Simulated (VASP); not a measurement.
**Ti3H: single point with PBE**

The system is Ti3H, a slab with vacuum.

```
Ti H
1.0
     4.60374    0.00000    0.00000
    -2.30187    3.98696    0.00000
     0.00000    0.00000   22.49682
Ti H
6 2
Cartesian
  2.3019 1.3290 4.0000
  0.0000 2.6580 4.9397
  0.0000 0.0000 5.8795
  2.3019 1.3290 6.7051
  0.0000 2.6580 7.4342
  0.0000 0.0000 8.4968
  -0.5905 3.9870 10.5468
  0.5905 3.9870 10.5468
```

- Program: VASP 6.6.1
- Task: single point
- Functional: PBE
- Potentials or basis: VASP PAW PBE potentials, release 64 (Ti_sv, H)
- Cutoff: 520 eV
- k mesh: 6 × 6 × 1
- Occupations: gaussian, width 0.1 eV
- Spin: no spin polarisation

| Quantity | Value |
| --- | --- |
| Largest force | 3.285 eV/Å |
| Band gap on the k mesh | zero (bands 37 and 38 overlap by 0.26 eV) |

Forces in eV/Å, atoms in the order of the input:
```
Ti   0.000  0.000  0.112
Ti   0.000 -0.073  0.517
Ti   0.000  0.006 -0.396
Ti   0.000  0.094 -0.146
Ti   0.000  0.064  0.019
Ti   0.000  0.020  0.123
H    3.283 -0.055 -0.115
H   -3.283 -0.055 -0.115
```

Levels at points of the mesh, in eV from the Fermi level:
| k point | band 35 | band 36 | band 37 | band 38 | band 39 | band 40 |
| --- | --- | --- | --- | --- | --- | --- |
| (0.00, 0.00, 0.00) | -0.45 | -0.17 | -0.17 | -0.15 | 0.03 | 0.03 |
| (0.50, 0.00, 0.00) | -0.31 | -0.21 | -0.11 | 0.02 | 0.12 | 0.31 |
| (0.00, 0.50, 0.00) | -0.32 | -0.27 | -0.11 | 0.04 | 0.11 | 0.40 |

Wall time 7.4 min on 1 thread of AMD EPYC 9R45 96-Core Processor (Zen 5), with other jobs on the host, peak memory 0.53 GiB.
